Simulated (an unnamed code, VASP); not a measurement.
# B in VASP and in the unnamed code

File INCAR:

```
PREC = Accurate
ENCUT = 500
EDIFF = 1E-6
ISMEAR = 0
SIGMA = 0.02
LREAL = False
LASPH = True
NELM = 120
ALGO = Normal
ISIF = 2
LWAVE = False
LCHARG = False
GGA = CA
NBANDS = 30
GGA_COMPAT = False
```

KPOINTS

```
Automatic mesh
0
Gamma
  9 9 9
```

File POSCAR:

```
B
1.0
    2.4203986789      1.3974178304      4.1311009715
   -2.4203986789      1.3974178304      4.1311009715
    0.0000000000     -2.7948356560      4.1311009731
B
12
Direct
    0.0104696751      0.6543067688      0.0104696751
    0.0104696751      0.0104696751      0.6543067688
    0.6543067688      0.0104696751      0.0104696751
    0.3456932312      0.9895303249      0.9895303249
    0.9895303249      0.3456932312      0.9895303249
    0.9895303249      0.9895303249      0.3456932312
    0.2214786347      0.6299891752      0.2214786347
    0.2214786347      0.2214786347      0.6299891752
    0.6299891752      0.2214786347      0.2214786347
    0.3700108248      0.7785213653      0.7785213653
    0.7785213653      0.3700108248      0.7785213653
    0.7785213653      0.7785213653      0.3700108248
```

Input for the unnamed code:

```yaml
crystal:
  lattice:
    - [2.4203986789, 1.3974178304, 4.1311009715]
    - [-2.4203986789, 1.3974178304, 4.1311009715]
    - [0.0, -2.794835656, 4.1311009731]
  atoms:
    - { symbol: B, position: [0.0104696751, 0.6543067688, 0.0104696751] }
    - { symbol: B, position: [0.0104696751, 0.0104696751, 0.6543067688] }
    - { symbol: B, position: [0.6543067688, 0.0104696751, 0.0104696751] }
    - { symbol: B, position: [0.3456932312, 0.9895303249, 0.9895303249] }
    - { symbol: B, position: [0.9895303249, 0.3456932312, 0.9895303249] }
    - { symbol: B, position: [0.9895303249, 0.9895303249, 0.3456932312] }
    - { symbol: B, position: [0.2214786347, 0.6299891752, 0.2214786347] }
    - { symbol: B, position: [0.2214786347, 0.2214786347, 0.6299891752] }
    - { symbol: B, position: [0.6299891752, 0.2214786347, 0.2214786347] }
    - { symbol: B, position: [0.3700108248, 0.7785213653, 0.7785213653] }
    - { symbol: B, position: [0.7785213653, 0.3700108248, 0.7785213653] }
    - { symbol: B, position: [0.7785213653, 0.7785213653, 0.3700108248] }
basis:
  ecutwfc: 420
kpoints:
  mp_grid: { grid: [9, 9, 9] }
  band_path:
    path:
      - [[0.0, 0.0, 0.0], [0.5, 0.5, 0.5], [0.75705, 0.24295, 0.5]]
      - [[0.5, -0.24295, 0.24295], [0.5, 0.0, 0.0], [0.0, 0.0, 0.0], [0.371475, -0.371475, 0.0]]
      - [[0.628525, 0.0, 0.371475], [0.5, 0.0, 0.5], [0.0, 0.0, 0.0]]
    npoints: 6
hamiltonian:
  xc: lda
  pseudopotentials: { kind: paw, paw: { folder: soft_1 } }
scf:
  occupations: { method: gaussian, width: 0.02 }
  n_extra_bands: 12
output:
  forces: true
  stress: true
  eigenvalues: true
```

Alike in both runs: task single point; functional LDA; k mesh 9 × 9 × 9; occupations gaussian, width 0.02 eV; no spin polarisation.

```csv
,VASP,unnamed code
version,VASP 6.6.1,unnamed code
potentials or method,"VASP PAW LDA potentials, release 64 (B)","scalar-relativistic, plane waves, PAW"
plane-wave cutoff (eV),500,420
valence electrons in the cell,36,36
```

|  | VASP | unnamed code | unnamed code less VASP |
| --- | --- | --- | --- |
| gap on the k mesh at the Fermi level (eV) | 1.38 | 1.39 | +0.003 |
| least direct gap on the mesh (eV) | 1.72 | 1.72 | +0.003 |
| pressure (GPa) | 0.4 | 0.0 | -0.38 |
| rms of the force components (eV/Å) | 0.010 | 0.000 | -0.0098 |

The unnamed code warns that its potentials were made for another functional, while VASP's fit it. LDA's correlation is that of Perdew and Zunger in VASP and of Perdew and Wang (1992) in the unnamed code. Atom by atom the forces differ by 0.010 eV/Å (rms over components).

Run times:

|  | VASP | unnamed code |
| --- | --- | --- |
| wall time | not given | 2 s |
| run on | 1 core | 8 threads |
| processor | Intel Xeon 8259CL | Intel Xeon 6975P-C (Granite Rapids) |
| launch command | `mpirun -np 1 vasp_std > vasp.out` | `dft run input.yaml --threads 8 --pin off --max-ram 20480MiB --backend cpu --events-out ev --progress --plain --runs-dir out` |

Each time is that of a single run on a shared host, so it is rough. A time includes anything else that the run computed. The unnamed code was a development build.
